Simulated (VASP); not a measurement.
Wanted: the native input for a VASP 6.6.1 run.

- Task: relaxation of cell and atoms
- Functional: PBE
- Potentials or basis: VASP PAW PBE potentials, release 64 (Co, H)
- Cutoff: 600 eV
- k mesh: 18 × 18 × 8
- Occupations: gaussian, width 0.1 eV
- Spin: no spin polarisation
- Dipole correction: no
- Further INCAR settings: ALGO = Normal; EDIFF = 1e-06; IBRION = 2; EDIFFG = -0.01; NSW = 100; ISIF = 3

The structure of CoH4 lies in POSCAR:

```
CoH4
1.0
    2.6348480565      0.0000000000      0.0000000000
   -1.3174240282      2.2818453520      0.0000000000
    0.0000000000      0.0000000000      5.7165446511
Co H
1 4
Direct
    0.0000000000      0.0000000000      0.0000000000
    0.3333333333      0.6666666667      0.1691321579
    0.3333333333      0.6666666667      0.8308678421
    0.6666666667      0.3333333333      0.8308678421
    0.6666666667      0.3333333333      0.1691321579
```

The cell was built from a structure type or drawn by symmetry, and may not be a known phase.

One way to write it, as run:

INCAR

```
SYSTEM = CoH4
PREC = Accurate ; ENCUT = 600
EDIFF = 1E-6 ; ISMEAR = 0
SIGMA = 0.1 ; LREAL = .FALSE.
LASPH = .TRUE. ; NELM = 80
ALGO = Normal ; ISIF = 3
LWAVE = .FALSE. ; LCHARG = .FALSE.
GGA = PE ; IBRION = 2
NSW = 100 ; EDIFFG = -0.01
```

KPOINTS

```
regular mesh
0
G
  18 18 8
  0 0 0
```

Potentials or basis: VASP PAW PBE potentials, release 64 (Co, H).

Launch:

```console
$ cat potpaw_PBE.64/Co/POTCAR potpaw_PBE.64/H/POTCAR > POTCAR
$ mpirun -np 1 vasp_std > vasp.out
```

Results of the run:

* Relaxed volume: 6.88 Å³/atom
* Relaxed cell: a = 2.636 Å, b = 2.636 Å, c = 5.717 Å, α = 90.00°, β = 90.00°, γ = 120.00°
* Space group after relaxing (to 0.1 Å): P6/mmm (No. 191)
* Energy gained by relaxing: 0.0 meV/atom
* Ionic steps: 2
* Pressure after relaxing: 0.0 GPa
* Largest force after relaxing: 0.006 eV/Å
* Band gap on the k mesh: zero (an odd number of electrons rules out a gap without spin polarisation)

Caveat: the run has no spin polarisation.

It took 43 s on 1 thread of Intel(R) Xeon(R) 6975P-C (Granite Rapids) (shared host), peak memory 0.25 GiB.
